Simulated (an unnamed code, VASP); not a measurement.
# TaCl3F: VASP beside the unnamed code

```xyz
5
Lattice="-2.0000 2.4500 5.5500 2.0000 -2.4500 5.5500 2.0000 2.4500 -5.5500" Properties=species:S:1:pos:R:3 pbc="T T T"
Ta    0.0000    0.0000    0.0000
Cl    0.0000    0.0000    8.7690
Cl    0.0000    0.0000    2.3310
Cl    0.0000    2.4500    0.0000
F     2.0000    0.0000    0.0000
```

Alike in both runs: task relaxation of cell and atoms; functional PBE; k mesh 4 × 4 × 4; occupations gaussian, width 0.15 eV; no spin polarisation.

|  | VASP | unnamed code |
| --- | --- | --- |
| version | VASP 6.6.1 | unnamed code |
| potentials or method | VASP PAW PBE potentials, release 64 (Ta_pv, Cl, F) | scalar-relativistic, plane waves, PAW |
| plane-wave cutoff (eV) | 600 | 420 |
| valence electrons in the cell | 39 | 41 |

|  | VASP | unnamed code | unnamed code less VASP |
| --- | --- | --- | --- |
| gap on the k mesh at the Fermi level, each at its own relaxed structure (eV) | none | none | - |
| relaxed volume (Å³/atom) | 26.38 | 27.41 | +1.033 |
| relaxed length of the cell vector where the two differ most in proportion (Å) | 7.336 | 7.559 | +0.2229 |

A gap of «none» marks a metal or a gap that the smearing closes. VASP's potentials hold 39 valence electrons a cell and the unnamed code's 41, so a difference there can come from the potentials and not from the codes.

The k mesh is coarse, so the values compare programs but aren't converged. Neither program's run includes spin-orbit coupling. Noted on VASP's run: the volume moved by over 15 %.

How long it took:

- unnamed code: 37 s of wall time on 1 thread of an Arm Neoverse V1, started by `dft run input.yaml --threads 1 --pin off --max-ram 2560MiB --backend cpu --events-out ev --progress --plain --runs-dir out`.

Each run was timed once on a host shared with other jobs, which can slow it. The unnamed code's time covers its whole relaxation, of 9 steps. The unnamed code was a development build. These times show the scale of the cost.
